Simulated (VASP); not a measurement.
## SnSe: single point with r2SCAN

Crystal: SnSe.

```
Sn Se
1.0
     0.00000    3.01000    3.01000
     3.01000    0.00000    3.01000
     3.01000    3.01000    0.00000
Sn Se
1 1
Cartesian
  -0.1414 -0.1414 -0.2000
  3.0100 3.0100 3.0100
```

This cell differs from its parent crystal: atom 1 (Sn) moved by (-0.200, -0.200) A along [1 1 0] and z.

| Property | Result |
| --- | --- |
| Program | VASP 6.6.1 |
| Task | single point |
| Functional | r2SCAN |
| Potentials or basis | VASP PAW PBE potentials, release 64 (Sn_d, Se) |
| Cutoff | 520 eV |
| k mesh | 10 × 10 × 10 |
| Occupations | gaussian, width 0.05 eV |
| Spin | no spin polarisation |
| Dipole correction | no |
| Further INCAR settings | ALGO = Normal; EDIFF = 1e-06; NBANDS = 17 |

- Pressure: 1.2 GPa
- Largest force: 0.157 eV/Å
- Band gap on the k mesh: 0.33 eV

Forces on the atoms (eV/Å):
```
Sn   0.071  0.071  0.120
Se  -0.071 -0.071 -0.120
```

Stress tensor (GPa, compression positive):
```
1.00 0.27 0.39
0.27 1.00 0.39
0.39 0.39 1.54
```

Levels at points of the mesh, in eV from the valence-band top:
```tsv
k point	band 6	band 7	band 8	band 9	band 10	band 11	band 12	band 13	band 14	band 15
(0.00, 0.00, 0.00)	-14.89	-5.27	-2.86	-2.78	-2.58	3.67	4.02	4.23	6.09	6.26
(0.50, 0.00, 0.00)	-13.91	-8.67	-2.74	-2.54	-0.12	0.43	1.35	1.44	8.33	10.24
(0.00, 0.00, 0.50)	-13.89	-8.70	-2.69	-2.59	0.00	0.33	1.39	1.47	8.35	10.23
(0.50, 0.50, 0.50)	-13.97	-8.45	-2.66	-2.56	-0.56	0.81	1.11	1.23	8.23	10.43
(0.50, 0.50, 0.00)	-13.61	-7.02	-5.46	-4.25	-4.04	2.74	5.48	5.75	6.16	10.56
(0.00, 0.50, 0.50)	-13.62	-6.82	-5.67	-4.27	-3.98	2.61	5.51	5.89	6.11	10.56
```

Run time: 7.4 min on 1 thread of Intel(R) Xeon(R) Platinum 8488C (Sapphire Rapids) (shared host), peak memory 0.38 GiB.

Caveat: the cell differs from its parent crystal (atom 1 (Sn) moved by (-0.200, -0.200) A along [1 1 0] and z); semilocal functionals underestimate gaps, and a narrow one can read as zero; the PAW data sets were made with another functional, which shifts forces and pressure a little; spin-orbit coupling is left out, which moves the levels of the heavy elements. A k mesh can miss the band edges.
